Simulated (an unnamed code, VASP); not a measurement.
# Two plane-wave programs on Pt

Contents of POSCAR:

```
Pt
1.0
    2.7871309958      0.0000000000      0.0000000000
    0.0000000000      2.7871309958      0.0000000000
    0.0000000000      0.0000000000     20.7569000000
Pt
5
Direct
    0.0000000000      0.0000000000      0.3131489720
    0.5000000000      0.5000000000      0.4056528636
    0.0000000000      0.0000000000      0.4999999983
    0.5000000000      0.5000000000      0.5943471352
    0.0000000000      0.0000000000      0.6868510280
```

The input INCAR.step1:

```
  PREC = Accurate
  ENCUT = 520
  ISMEAR = -1
  SIGMA = 0.1
  LREAL = False
  LASPH = True
  NELM = 80
  LDIPOL = True
  IDIPOL = 3
  DIPOL = 0.5 0.5 0.500
  NBANDS = 33
  GGA = PE
  ALGO = Normal
  EDIFF = 1E-4
  LWAVE = True
  LCHARG = False
```

File INCAR.step2:

```
  PREC = Accurate
  ENCUT = 520
  EDIFF = 1E-6
  ISMEAR = -1
  SIGMA = 0.1
  LREAL = False
  LASPH = True
  NELM = 80
  ALGO = Normal
  ISIF = 2
  LWAVE = False
  LCHARG = False
  LDIPOL = True
  IDIPOL = 3
  DIPOL = 0.5 0.5 0.500
  METAGGA = R2SCAN
  LMIXTAU = True
  NBANDS = 33
  ISTART = 1
```

File KPOINTS:

```
regular mesh
0
Gamma
  13 13 1
```

Input for the unnamed code:

```yaml
crystal:
  lattice:
    - [2.7871309958, 0.0, 0.0]
    - [0.0, 2.7871309958, 0.0]
    - [0.0, 0.0, 20.7569]
  atoms:
    - { symbol: Pt, position: [0.0, 0.0, 0.313148972] }
    - { symbol: Pt, position: [0.5, 0.5, 0.4056528636] }
    - { symbol: Pt, position: [0.0, 0.0, 0.4999999983] }
    - { symbol: Pt, position: [0.5, 0.5, 0.5943471352] }
    - { symbol: Pt, position: [0.0, 0.0, 0.686851028] }
kpoints:
  mp_grid: { grid: [13, 13, 1] }
scf:
  occupations: { method: fermi_dirac, width: 0.1 }
hamiltonian:
  xc: r2scan
  pseudopotentials: { kind: paw }
output:
  forces: true
  stress: true
  eigenvalues: true
efield:
  axis: 3
  amplitude: 0
  dipole_correction: true
```

Alike in both runs: task single point; functional r2SCAN; k mesh 13 × 13 × 1; occupations fermi-dirac, width 0.1 eV; no spin polarisation.

```csv
,VASP,unnamed code
version,VASP 6.6.1,unnamed code
potentials or method,"VASP PAW PBE potentials, release 64 (Pt)","PAW with the unnamed code's default frozen-core files, scalar-relativistic"
plane-wave cutoff (eV),520,500
valence electrons in the cell,50,90
```

```tsv
	VASP	unnamed code	unnamed code less VASP
rms of the force components (eV/Å)	0.013	0.001	-0.0121
```

VASP's potentials were made for PBE, not for r2SCAN. Atom by atom the forces differ by 0.013 eV/Å (rms over components). With one functional, cell and mesh, what is left measures potentials, basis and numerics. VASP's potentials hold 50 valence electrons a cell and the unnamed code's 90, so a difference there can come from the potentials and not from the codes.

Spin-orbit coupling is off throughout.

Time and hardware:

|  | unnamed code | VASP |
| --- | --- | --- |
| wall time | 19 s | not given |
| run on | 2 threads | 1 core |
| processor | Intel Xeon Platinum 8488C (Sapphire Rapids) | AMD EPYC 7R13 (Zen 3) |
| launch command | `dft run input.yaml --threads 2 --pin off --max-ram 4096MiB --backend cpu --events-out ev --progress --plain --runs-dir out` | `mpirun -np 1 vasp_std > vasp.out` |

Each time is that of a single run on a shared host, so it is rough. A time includes anything else that the run computed. The unnamed code was a development build. These times show the scale of the cost.
